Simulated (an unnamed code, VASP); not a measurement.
**One calculation of Al3BP4, two programs**

```xyz
16
Lattice="7.4333 0.0000 0.0000 0.0000 6.4322 0.0000 0.0000 0.0000 6.1200" Properties=species:S:1:pos:R:3 pbc="T T T"
Al    3.7166    5.4433    6.1055
Al    5.5566    4.3277    3.0535
Al    1.8766    4.3277    3.0535
Al    0.0000    0.9889    3.0455
Al    1.8400    2.1045    6.1135
Al    5.5933    2.1045    6.1135
B     0.0000    5.3304    6.1103
B     3.7166    1.1018    3.0503
P     0.0000    5.2836    2.0066
P     1.6432    4.3786    5.4330
P     5.7900    4.3786    5.4330
P     3.7166    5.6509    2.3728
P     3.7166    1.1485    5.0666
P     5.3599    2.0535    2.3730
P     2.0734    2.0535    2.3730
P     0.0000    0.7813    5.4328
```

Alike in both runs: functional PBE; k mesh 4 × 4 × 6; no spin polarisation.

The unnamed code relaxed the structure, and its values are those at the end. VASP's run is a single point on that final structure, the one shown.

|  | VASP | unnamed code |
| --- | --- | --- |
| version | VASP 6.6.1 | unnamed code |
| potentials or method | VASP PAW PBE potentials, release 64 (Al, B, P) | scalar-relativistic, plane waves, PAW |
| plane-wave cutoff (eV) | 520 | 420 |
| occupations | gaussian, width 0.01 eV | fixed |
| valence electrons in the cell | 64 | 64 |

```tsv
	VASP	unnamed code	unnamed code less VASP
gap on the k mesh at the Fermi level (eV)	1.30	1.30	0.000
least direct gap on the mesh (eV)	1.41	1.41	+0.003
pressure (GPa)	-0.1	0.0	+0.11
```

Cost of the runs:

- unnamed code: 56 s of wall time on 3 threads of an Intel Xeon 6975P-C (Granite Rapids), started by `dft run input.yaml --threads 3 --pin off --max-ram 7680MiB --backend cpu --events-out ev --progress --plain --runs-dir out`.

Each time is that of a single run on a shared host, so it is rough. The unnamed code's time covers its whole relaxation, of 5 steps. The unnamed code was a development build.
